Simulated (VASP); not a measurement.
Input of a VASP 6.6.1 run:

Contents of INCAR:

```
SYSTEM = InSb
PREC = Accurate
ENCUT = 500
EDIFF = 1E-6
ISMEAR = 0
SIGMA = 0.01
LREAL = .False.
LASPH = .True.
NELM = 120
ALGO = Normal
ISIF = 2
LWAVE = .False.
LCHARG = .False.
GGA = PS
NBANDS = 16
GGA_COMPAT = .False.
```

File KPOINTS:

```
regular mesh
0
Gamma
  10 10 10
  0 0 0
```

The input POSCAR:

```
InSb
1.0
    0.0000000000      3.2598110565      3.2598110565
    3.2598110565      0.0000000000      3.2598110565
    3.2598110565      3.2598110565      0.0000000000
In Sb
1 1
Direct
    0.0000000000      0.0000000000      0.0000000000
    0.2500000000      0.2500000000      0.2500000000
```

Potentials or basis: VASP PAW PBE potentials, release 64 (In_d, Sb).

Launch:

```console
$ cat potpaw_PBE.64/In_d/POTCAR potpaw_PBE.64/Sb/POTCAR > POTCAR
$ mpirun -np 1 vasp_std > vasp.out
```

Task: Predict the band gap on the k mesh.

Result: Zero (filled and empty bands touch).

Task: Estimate the pressure.

Result: 0.0 GPa.

Caveat: semilocal functionals underestimate gaps, and a narrow one can read as zero; the PAW data sets were made with another functional, which shifts forces and pressure a little; spin-orbit coupling is left out, which moves the levels of the heavy elements.

The PBEsol single point behind this (2 atoms in its input) needed 57 s on one MPI rank of Intel Xeon 8481C. The host was shared with other jobs.
